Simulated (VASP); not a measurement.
# O in VASP: single point with r2SCAN+D3(BJ)

Aim: the single point of O with r2SCAN+D3(BJ).

Everything below comes from runs of VASP 6.6.1. Logs are shortened: lines on timing, memory, paths and dates and some standing lists are left out, and cuts for length are marked.

## 1. The cell of the first run

The cell holds a disordered packing, 20 atoms: a = 7.775 Å, b = 7.775 Å, c = 7.775 Å, α = 90.00°, β = 90.00°, γ = 90.00°.

## 2. Single point, r2SCAN+D3(BJ), collinear spin, ferromagnetic start

File POSCAR:

```
O
1.0
    7.7749800000      0.0000000000      0.0000000000
    0.0000000000      7.7749800000      0.0000000000
    0.0000000000      0.0000000000      7.7749800000
O
20
Direct
    0.7307215578      0.5713594220      0.6723832208
    0.8050966330      0.4972985339      0.5580499126
    0.3003267974      0.0063761716      0.4178162981
    0.3432326622     -0.1017013853      0.3146446196
    0.9985824638      0.3234872750      0.8976350267
    1.0252104290      0.1705372214      0.8879936103
    0.0785633294      0.7444846615      0.9867981121
    0.0693884842      0.7355694818      0.8322262001
    0.2525887632      0.4020879927      0.5767468251
    0.3975330729      0.3942604718      0.5214607825
    0.4372731723      0.1259076257      0.8680153332
    0.3939134589     -0.0218981182      0.8503016744
    0.7014497618      0.9943604113      0.5745204727
    0.8503879069      0.9513356818      0.5677425797
    0.3738065455      0.4873799085      0.1089028850
    0.4171495376      0.5192055511     -0.0367989795
    0.7272455662      0.7430459102      0.2068810124
    0.6933667515      0.8222056056      0.0777465011
    0.6572659944      0.2307637911      0.2182685706
    0.8051682122      0.1910572865      0.2432409425
```

File INCAR.step1:

```
SYSTEM = O
ALGO = Normal ; EDIFF = 1E-5
ENCUT = 1100 ; GGA = PE
GGA_COMPAT = .False. ; ISMEAR = -1
ISPIN = 2 ; LASPH = .True.
LCHARG = .False. ; LREAL = Auto
LWAVE = .True. ; MAGMOM = 1 1 1 1 1 1 1 1 1 1 1 1 1 1 1 1 1 1 1 1
NBANDS = 80 ; NELM = 200
PREC = Accurate ; SIGMA = 0.05
```

File INCAR.step2:

```
SYSTEM = O
ALGO = Normal ; EDIFF = 1E-6
ENCUT = 1100 ; GGA_COMPAT = .False.
ISIF = 2 ; ISMEAR = -1
ISPIN = 2 ; ISTART = 1
IVDW = 12 ; LASPH = .True.
LCHARG = .False. ; LMIXTAU = .True.
LORBIT = 11 ; LREAL = Auto
LWAVE = .False. ; MAGMOM = 1 1 1 1 1 1 1 1 1 1 1 1 1 1 1 1 1 1 1 1
METAGGA = R2SCAN ; NBANDS = 80
NELM = 200 ; PREC = Accurate
SIGMA = 0.05 ; VDW_A1 = 0.49484001
VDW_A2 = 5.73083694 ; VDW_S6 = 1.0
VDW_S8 = 0.78981345
```

File KPOINTS:

```
k-points
0
Gamma
  1 1 1
  0 0 0
```

Potentials or basis: VASP PAW PBE potentials, release 64 (O_h).

Run with:

```
> cat potpaw_PBE.64/O_h/POTCAR > POTCAR
> cp INCAR.step1 INCAR
> mpirun -np 1 vasp_gam > vasp.out
> cp INCAR.step2 INCAR
> mpirun -np 1 vasp_gam > vasp.out
```

OUTCAR:

```text
SYSTEM = O
   EDIFF = 1E-6
   ENCUT = 1100
   ISIF = 2
   ISMEAR = -1
   ISPIN = 2
   ISTART = 1
   IVDW = 12
   LASPH = .True.
   LORBIT = 11
   LREAL = Auto
   METAGGA = R2SCAN
   NELM = 200
   PREC = Accurate
 IVDW          = 12

 ion  position               nearest neighbor table
   1  0.731  0.571  0.672-   2 1.21
   2  0.805  0.497  0.558-   1 1.21
   3  0.300  0.006  0.418-   4 1.21
   4  0.343  0.898  0.315-   3 1.21
   5  0.999  0.323  0.898-   6 1.21
   6  0.025  0.171  0.888-   5 1.21
[... 12 lines left out ...]
  19  0.657  0.231  0.218-  20 1.21
  20  0.805  0.191  0.243-  19 1.21

  LATTYP: Found a simple cubic cell.
 ALAT       =     7.7749800000

  Lattice vectors:

 A1 = (   7.7749800000,   0.0000000000,   0.0000000000)
 A2 = (   0.0000000000,   7.7749800000,   0.0000000000)
 A3 = (   0.0000000000,   0.0000000000,   7.7749800000)

Analysis of symmetry for initial positions (statically):
=====================================================================
 Subroutine PRICEL returns:
 Original cell was already a primitive cell.

 Routine SETGRP: Setting up the symmetry group for a
 simple cubic supercell.

 Subroutine GETGRP returns: Found  1 space group operations
 (whereof  1 operations were pure point group operations)
 out of a pool of 48 trial point group operations.

The static configuration has the point symmetry C_1 .

Analysis of symmetry for dynamics (positions and initial velocities):
=====================================================================
 Subroutine PRICEL returns:
 Original cell was already a primitive cell.

 Routine SETGRP: Setting up the symmetry group for a
 simple cubic supercell.

 Subroutine GETGRP returns: Found  1 space group operations
 (whereof  1 operations were pure point group operations)
 out of a pool of 48 trial point group operations.

The dynamic configuration has the point symmetry C_1 .

Analysis of structural, dynamic, and magnetic symmetry:
=====================================================================
 Subroutine PRICEL returns:
 Original cell was already a primitive cell.

 Routine SETGRP: Setting up the symmetry group for a
 simple cubic supercell.

 Subroutine GETGRP returns: Found  1 space group operations
 (whereof  1 operations were pure point group operations)
 out of a pool of 48 trial point group operations.

The overall configuration has the point symmetry C_1 .

 Subroutine INISYM returns: Found  1 space group operations
 (whereof  1 operations are pure point group operations),
 and found     1 'primitive' translations

----------------------------------------------------------------------------------------

                                     Primitive cell

  volume of cell :     470.0000

  direct lattice vectors                    reciprocal lattice vectors
     7.774980000  0.000000000  0.000000000     0.128617694  0.000000000  0.000000000
     0.000000000  7.774980000  0.000000000     0.000000000  0.128617694  0.000000000
     0.000000000  0.000000000  7.774980000     0.000000000  0.000000000  0.128617694

  length of vectors
     7.774980000  7.774980000  7.774980000     0.128617694  0.128617694  0.128617694

  position of ions in fractional coordinates (direct lattice)
     0.730721558  0.571359422  0.672383221
     0.805096633  0.497298534  0.558049913
     0.300326797  0.006376172  0.417816298
     0.343232662  0.898298615  0.314644620
     0.998582464  0.323487275  0.897635027
     0.025210429  0.170537221  0.887993610
[... 12 lines left out ...]
     0.657265994  0.230763791  0.218268571
     0.805168212  0.191057286  0.243240943

  ion indices of the primitive-cell ions
   primitive index   ion index
                 1           1
                 2           2
                 3           3
                 4           4
                 5           5
                 6           6
[... 12 lines left out ...]
                19          19
                20          20

----------------------------------------------------------------------------------------

 KPOINTS: k-points

Automatic generation of k-mesh.
 Grid dimensions read from file:
 generate k-points for:    1    1    1

 Generating k-lattice:

  Cartesian coordinates                     Fractional coordinates (reciprocal lattice)
     0.128617694  0.000000000  0.000000000     1.000000000  0.000000000  0.000000000
     0.000000000  0.128617694  0.000000000     0.000000000  1.000000000  0.000000000
     0.000000000  0.000000000  0.128617694     0.000000000  0.000000000  1.000000000

  Length of vectors
     0.128617694  0.128617694  0.128617694

  Shift w.r.t. Gamma in fractional coordinates (k-lattice)
     0.000000000  0.000000000  0.000000000

 Subroutine IBZKPT returns following result:
 ===========================================

 Found      1 irreducible k-points:

 Following reciprocal coordinates:
            Coordinates               Weight
  0.000000  0.000000  0.000000      1.000000
   k-points           NKPTS =      1   k-points in BZ     NKDIM =      1   number of bands    NBANDS=     80
   number of dos      NEDOS =    301   number of ions     NIONS =     20
   total plane-waves  NPLWV = 592704
   dimension x,y,z NGX =    84 NGY =   84 NGZ =   84
   dimension x,y,z NGXF=   168 NGYF=  168 NGZF=  168
   ions per type =              20
   NGX,Y,Z   is equivalent  to a cutoff of  17.96, 17.96, 17.96 a.u.
   NGXF,Y,Z  is equivalent  to a cutoff of  35.92, 35.92, 35.92 a.u.
 SYSTEM =  O
   PREC   = accura    normal or accurate (medium, high low for compatibility)
   ISTART =      1    job   : 0-new  1-cont  2-samecut
   ICHARG =      0    charge: 1-file 2-atom 10-const
   ISPIN  =      2    spin polarized calculation?
   LNONCOLLINEAR =      F non collinear calculations
   LSORBIT =      F    spin-orbit coupling
   LASPH  =      T    aspherical Exc in radial PAW
   ENCUT  = 1100.0 eV  80.85 Ry    8.99 a.u.  21.03 21.03 21.03*2*pi/ulx,y,z
   NELM   =    200;   NELMIN=  2; NELMDL=  0     # of ELM steps
   EDIFF  = 0.1E-05   stopping-criterion for ELM
   LREAL  =      T    real-space projection
   EDIFFG = 0.1E-04   stopping-criterion for IOM
   NSW    =      0    number of steps for IOM
   IBRION =     -1    ionic relax: 0-MD 1-quasi-New 2-CG
   NFREE  =      0    steps in history (QN), initial steepest desc. (CG)
   ISIF   =      2    stress and relaxation
   ISYM   =      2    0-nonsym 1-usesym 2-fastsym
   POTIM  = 0.5000    time-step for ionic-motion
   TEBEG  =    0.0;   TEEND  =   0.0 temperature during run
   PSTRESS=    0.0 pullay stress
   NELECT =     120.0000    total number of electrons
   NUPDOWN=      -1.0000    fix difference up-down
   EMIN   =  10.00;   EMAX   =-10.00  energy-range for DOS
   EFERMI =   0.00;   METHOD = LEGACY
   ISMEAR =    -1;   SIGMA  =   0.05  broadening in eV -4-tet -1-fermi 0-gaus
   EFERMI_NEDOS =   21; number of points for ismear=-14 and -15
   IALGO  =     38    algorithm
   IMIX   =      4    mixing-type and parameters
     AMIX     =   0.40;   BMIX     =  1.00
     AMIX_MAG =   1.60;   BMIX_MAG =  1.00
  volume/ion in A,a.u.               =      23.50       158.59
  Fermi-wavevector in a.u.,A,eV,Ry     =   1.038570  1.962614 14.675633  1.078629
  Thomas-Fermi vector in A             =   2.173061
   LORBIT       =     11    0 simple, 1 ext, 2 COOP (PROOUT), +10 PAW based schemes
   METAGGA = R2SCAN    functional components
   LHFCALC =     F    Hartree Fock is set to
   AEXX    =    0.0000 exact exchange contribution
   IVDW    =    12    specifies the selected vdW correction
   LEPSILON=     F    determine dielectric tensor
   LRPA    =     F    only Hartree local field effects (RPA)
 spin polarized calculation
  energy-cutoff  :     1100.00
  volume of cell :      470.00
 maximum number of plane-waves:     19504
   NGX = 43   NGY = 43   NGZ = 43

 number of electron     119.9999997 magnetization      19.9999999

 Free energy of the ion-electron system (eV)
  ---------------------------------------------------
  ext. energy  EPLUGINS =         0.00000000
  ---------------------------------------------------
  free energy    TOTEN  =      -121.11268128 eV

  energy without entropy =     -121.11268128  energy(sigma->0) =     -121.11268128

 E-fermi :  -2.6296     XC(G=0):  -6.0666

 val. band max:       -3.9310007927   @ k =   0.0000   0.0000   0.0000
 cond. band min:      -1.0485113840   @ k =   0.0000   0.0000   0.0000
 fundamental gap:      2.8824894088
 Fermi energy:        -2.6296115425

 spin component 1

 k-point     1 :       0.0000    0.0000    0.0000
  band No.  band energies     occupation
      1     -31.2448      1.00000
      2     -31.2172      1.00000
      3     -31.2085      1.00000
      4     -31.1944      1.00000
      5     -31.1828      1.00000
      6     -31.1716      1.00000
[... 64 lines left out ...]
     71       3.3095      0.00000
     72       4.5012      0.00000
 Fermi energy:        -2.6296115425

 spin component 2

 k-point     1 :       0.0000    0.0000    0.0000
  band No.  band energies     occupation
      1     -29.8630      1.00000
      2     -29.8328      1.00000
      3     -29.8242      1.00000
      4     -29.8087      1.00000
      5     -29.7974      1.00000
      6     -29.7852      1.00000
[... 64 lines left out ...]
     71       3.8083      0.00000
     72       5.1954      0.00000
 [bands above 72 left out]

------------------------ aborting loop because EDIFF is reached ----------------------------------------

 Edisp (eV)   -0.33114

 E8    (eV) :    -0.0564

  FORCE on cell =-STRESS in cart. coord.  units (eV):
  Direction    XX          YY          ZZ          XY          YZ          ZX
  --------------------------------------------------------------------------------------
  -------------------------------------------------------------------------------------
  Total      -0.65922    -1.07438    -0.90061     0.05708    -0.14170     0.15840
  in kB      -2.24721    -3.66242    -3.07009     0.19457    -0.48305     0.53996
  external pressure =       -2.99 kB  Pullay stress =        0.00 kB

 VOLUME and BASIS-vectors are now :
 -----------------------------------------------------------------------------
  energy-cutoff  :     1100.00
  volume of cell :      470.00
      direct lattice vectors                 reciprocal lattice vectors
     7.774980000  0.000000000  0.000000000     0.128617694  0.000000000  0.000000000
     0.000000000  7.774980000  0.000000000     0.000000000  0.128617694  0.000000000
     0.000000000  0.000000000  7.774980000     0.000000000  0.000000000  0.128617694

 POSITION                                       TOTAL-FORCE (eV/Angst)
 -----------------------------------------------------------------------------------
      5.68135      4.44231      5.22777         0.001389     -0.012449     -0.009988
      6.25961      3.86649      4.33883        -0.014429      0.001383      0.018681
      2.33503      0.04957      3.24851         0.043007     -0.118896     -0.101092
      2.66863      6.98425      2.44636        -0.042823      0.112425      0.100724
      7.76396      2.51511      6.97909         0.038035     -0.187750     -0.003940
      0.19601      1.32592      6.90413        -0.032744      0.191629      0.005241
[... 12 lines left out ...]
      5.11023      1.79418      1.69703        -0.013101      0.011884     -0.001121
      6.26017      1.48547      1.89119         0.019327      0.003850      0.003277
 -----------------------------------------------------------------------------------
    total drift:                                0.005865      0.006175     -0.003255

  FREE ENERGIE OF THE ION-ELECTRON SYSTEM (eV)
  ---------------------------------------------------
  free  energy   TOTEN  =      -121.4438231640 eV

  energy  without entropy=     -121.4438231639  energy(sigma->0) =     -121.44382316

 total charge

# of ion       s       p       d       tot
------------------------------------------
    1        1.092   2.229   0.000   3.321
    2        1.091   2.229   0.000   3.321
    3        1.092   2.227   0.000   3.319
    4        1.091   2.228   0.000   3.319
    5        1.092   2.227   0.000   3.319
    6        1.092   2.227   0.000   3.319
[... 12 lines left out ...]
   19        1.092   2.229   0.000   3.321
   20        1.091   2.230   0.000   3.322
--------------------------------------------------
tot         21.832  44.578   0.000  66.410

 magnetization (x)

# of ion       s       p       d       tot
------------------------------------------
    1        0.021   0.628   0.000   0.649
    2        0.021   0.624   0.000   0.645
    3        0.021   0.627   0.000   0.648
    4        0.021   0.626   0.000   0.647
    5        0.021   0.626   0.000   0.647
    6        0.021   0.627   0.000   0.648
[... 12 lines left out ...]
   19        0.021   0.626   0.000   0.648
   20        0.021   0.626   0.000   0.646
--------------------------------------------------
tot          0.419  12.525   0.000  12.943
```

Run time: 28 min. Hardware: 1 thread of Intel Xeon Platinum 8375C at 2.90GHz (Ice Lake), shared host; peak memory 1.8 GiB.

What came out:

| Quantity | Value |
| --- | --- |
| Free energy | -121.4438 eV |
| Pressure | -0.3 GPa |
| Largest force | 0.194 eV/Å |
| Net moment | 20.00 μB per cell |
| Site moments | O +0.65, +0.64 (each value once) μB |
| Valence electrons inside the program's atomic spheres | O 3.32 |
| Dispersion energy per atom | -0.017 eV |

Forces on the atoms (eV/Å):
```
O    0.001 -0.012 -0.010
O   -0.014  0.001  0.019
O    0.043 -0.119 -0.101
O   -0.043  0.112  0.101
O    0.038 -0.188 -0.004
O   -0.033  0.192  0.005
O    0.004  0.003  0.053
O    0.000 -0.001 -0.064
O    0.063 -0.007 -0.026
O   -0.064  0.010  0.025
O    0.021  0.077  0.008
O   -0.022 -0.080 -0.010
O   -0.008  0.005 -0.001
O    0.010 -0.009 -0.003
O    0.008  0.011 -0.055
O   -0.014 -0.015  0.053
O   -0.003  0.007 -0.015
O    0.006 -0.005  0.022
O   -0.013  0.012 -0.001
O    0.019  0.004  0.003
```

Stress tensor (GPa, compression positive):
```
-0.22  0.02  0.05
 0.02 -0.37 -0.05
 0.05 -0.05 -0.31
```

Levels at points of the mesh, in eV from the Fermi level:
Spin up:
| k point | band 67 | band 68 | band 69 | band 70 | band 71 | band 72 | band 73 | band 74 |
| --- | --- | --- | --- | --- | --- | --- | --- | --- |
| (0.00, 0.00, 0.00) | -1.39 | -1.33 | -1.31 | -1.30 | 5.94 | 7.13 | 7.43 | 7.46 |
Spin down:
| k point | band 48 | band 49 | band 50 | band 51 | band 52 | band 53 |
| --- | --- | --- | --- | --- | --- | --- |
| (0.00, 0.00, 0.00) | -5.62 | -5.56 | -5.52 | 1.58 | 1.68 | 1.70 |

Caveat: the k points lie up to 0.81 Å⁻¹ apart, too coarse for converged energies, forces and pressures; the PAW data sets were made with another functional, which shifts forces and pressure a little.
